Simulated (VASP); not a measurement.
Wanted: the native input for a VASP 6.6.1 run.

```yaml
Task: single point
Functional: LDA
Potentials_or_basis: VASP PAW LDA potentials, release 64 (Co, Si)
Cutoff: 600 eV
k_mesh: 7 × 7 × 7
Occupations: fermi-dirac, width 0.1 eV
Spin: no spin polarisation
Dipole_correction: no
Further_INCAR_settings: ALGO = Normal; EDIFF = 1e-06; NBANDS = 16
```

The structure of CoSi2 lies in POSCAR:

```
CoSi2
1.0
    0.0000000000      2.6564200000      2.6564200000
    2.6564200000      0.0000000000      2.6564200000
    2.6564200000      2.6564200000      0.0000000000
Co Si
1 2
Direct
    0.0000000000      0.0000000000      0.0000000000
    0.7500000000      0.7500000000      0.7500000000
    0.2500000000      0.2500000000      0.2500000000
```

The input as run:

INCAR

```
PREC     = Accurate       # precision mode
ENCUT    = 600            # plane-wave cutoff, eV
EDIFF    = 1E-6           # SCF threshold, eV
ISMEAR   = -1             # smearing method
SIGMA    = 0.1            # smearing width, eV
LREAL    = False          # projectors in reciprocal space
LASPH    = True           # aspherical terms in the spheres
NELM     = 120            # most SCF steps
ALGO     = Normal         # electronic algorithm
ISIF     = 2              # what is computed and relaxed
LWAVE    = False          # write WAVECAR
LCHARG   = False          # write CHGCAR
NBANDS   = 16             # bands
GGA_COMPAT= False
```

KPOINTS

```
Automatic mesh
0
Gamma
  7 7 7
```

Potentials or basis: VASP PAW LDA potentials, release 64 (Co, Si).

Launch:

```bash
$ cat potpaw_LDA.64/Co/POTCAR potpaw_LDA.64/Si/POTCAR > POTCAR
$ mpirun -np 1 vasp_std > vasp.out
```

It gave:

```json
{
  "Pressure": "-4.1 GPa",
  "Band gap on the k mesh": "zero (an odd number of electrons rules out a gap without spin polarisation)"
}
```

Caveat: the cell stands under tension; an odd number of electrons without spin polarisation forces a metal; a magnetic or distorted state may lie lower.

It took 14 s on 1 thread of Intel Xeon 8481C, on a shared host, peak memory 0.15 GiB.
